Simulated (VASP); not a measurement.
Te: electric field gradients with LDA

The system is Te.

```
Te
1.0
     4.45800   -0.02229   -0.02229
    -2.24830    3.87189   -0.00816
    -0.02962   -0.02962    5.92500
Te
3
Direct
  0.74500 0.00000 0.33333
  0.00000 0.74500 0.66667
  0.25500 0.25500 0.00000
```

This cell differs from its parent crystal: equal xy, yz and zx shear strains of -1 %.

```yaml
Program: VASP 6.6.1
Task: electric field gradients
Functional: LDA
Potentials_or_basis: VASP PAW LDA potentials, release 64 (Te)
Cutoff: 520 eV
k_mesh: 9 × 9 × 6
Occupations: fermi-dirac, width 0.08 eV
Spin: no spin polarisation
Dipole_correction: no
Further_INCAR_settings: ALGO = Normal; EDIFF = 1e-08; NBANDS = 16
```

| Property | Result |
| --- | --- |
| Pressure | -0.2 GPa |
| Largest force | 0.561 eV/Å |
| Band gap on the k mesh | 0.08 eV |
| Largest electric field gradient by atom | Te -564.4, -547.1, -557.3 V/Å² |

Forces on the atoms (eV/Å):
```
Te  -0.478  0.015 -0.047
Te   0.251 -0.498 -0.054
Te   0.226  0.483  0.101
```

Stress tensor (GPa, compression positive):
```
-0.63 -0.04  0.27
-0.04 -0.16  0.51
 0.27  0.51  0.32
```

Levels at points of the mesh, in eV from the valence-band top:
| k point | band 5 | band 6 | band 7 | band 8 | band 9 | band 10 | band 11 | band 12 | band 13 | band 14 |
| --- | --- | --- | --- | --- | --- | --- | --- | --- | --- | --- |
| (0.00, 0.00, 0.00) | -2.88 | -2.87 | -1.65 | -1.63 | -0.60 | 0.98 | 1.12 | 1.74 | 4.82 | 4.84 |
| (0.00, 0.00, 0.50) | -2.71 | -2.62 | -1.35 | -1.12 | -1.07 | 0.59 | 0.69 | 0.75 | 3.99 | 5.31 |

Electric field gradients, principal values (V/Å²):
```
atom    least   middle  greatest (by size)
1 Te  180.656  383.746            -564.402
2 Te  174.534  372.591            -547.126
3 Te  176.111  381.202            -557.313
```

Run time: 5.8 min on 1 thread of Intel(R) Xeon(R) Platinum 8488C (Sapphire Rapids) (shared host), peak memory 0.42 GiB.

Caveat: the cell differs from its parent crystal (equal xy, yz and zx shear strains of -1 %); the smearing spreads over this small gap; without QUAD_EFG the Cq values of the log hold for a quadrupole moment of 1 mb, not for the nuclei; spin-orbit coupling is left out, which moves the levels of the heavy elements. A k mesh can miss the band edges.
